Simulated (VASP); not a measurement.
Li3ZrO:

```
CELL_PARAMETERS angstrom
3.89681 -4.91797 0.00000
3.89681 4.91797 0.00000
0.00000 0.00000 3.11411
ATOMIC_POSITIONS crystal
Li 0.03574 0.31286 0.00000
Li 0.31286 0.03574 0.00000
Li 0.36375 0.63625 0.50000
Li 0.63625 0.36375 0.50000
Li 0.96426 0.68714 0.00000
Li 0.68714 0.96426 0.00000
Zr 0.00000 0.50000 0.50000
Zr 0.50000 0.00000 0.50000
O 0.00000 0.00000 0.00000
O 0.50000 0.50000 0.00000
```

The cell was generated, and may not be a known phase.

* Program: VASP 6.6.1
* Task: relaxation of cell and atoms
* Functional: PBE
* Potentials or basis: VASP PAW PBE potentials, release 64 (Li_sv, Zr_sv, O)
* Cutoff: 750 eV
* k mesh: 3 × 3 × 5
* Occupations: gaussian, width 0.2 eV
* Spin: no spin polarisation

At the start: pressure 25.0 GPa; volume 11.94 Å³/atom.

Task: Where does the relaxation end?

Result: Over 19 steps the energy falls by 1928.8 meV/atom and the volume is 14.32 Å³/atom (+20.0 %); space group Cmmm (No. 65, to 0.1 Å) before and after.

Step by step:
```
step  energy change (eV)  largest force (eV/Å)  pressure (GPa)  volume (Å³)
   1              0.0000                5.9542           24.96       119.36
   2             -9.3430                2.6351            6.92       154.08
   3            -10.8668                1.7926            3.24       181.59
   4            -10.8781                1.8697            3.37       179.04
   5            -12.5393                1.2188           -1.28       197.33
   6            -13.5640                1.1876           -5.75       225.49
   7            -15.1468                1.0629           -6.59       216.30
   8            -14.4708                5.2066           -2.56       178.40
   9            -16.1747                0.8518           -6.77       206.77
  10            -16.4899                1.1110           -6.24       197.81
  11            -17.4448                1.5880           -0.90       170.81
  12            -17.5053                1.7387            1.17       164.13
  13            -18.2789                1.3613            0.80       155.04
  14            -18.5459                1.7088            1.77       145.45
  15            -18.9742                1.1731           -1.50       144.13
  16            -18.9762                1.1538           -1.32       144.24
  17            -19.2281                0.3132            1.40       140.26
  18            -19.2290                0.2832            1.61       139.99
  19            -19.2880                0.0790            0.11       143.23
```

Final structure:
```
Li Zr O
1.0
     3.15347   -7.72624    0.00000
     3.15347    7.72624    0.00000
     0.00000    0.00000    2.93926
Li Zr O
6 2 2
Direct
  0.12229 0.27386 0.00000
  0.27386 0.12229 0.00000
  0.42674 0.57326 0.50000
  0.57326 0.42674 0.50000
  0.87771 0.72614 0.00000
  0.72614 0.87771 0.00000
  0.00000 0.50000 0.50000
  0.50000 0.00000 0.50000
  0.00000 0.00000 0.00000
  0.50000 0.50000 0.00000
```

Caveat: the k points lie up to 0.43 Å⁻¹ apart in the final cell, too coarse for converged energies and pressures of a metal; the volume moved by over 15 % at a fixed basis, so the end points are rough; the relaxation stopped at a loose force limit of 0.08 eV/Å, so its end isn't a converged minimum.

The PBE cell relaxation behind this (10 atoms in its input) needed 36 min on one MPI rank of virtual AMD Turin. Command: `mpirun -np 1 vasp_std > vasp.out`. The host was shared with other jobs.
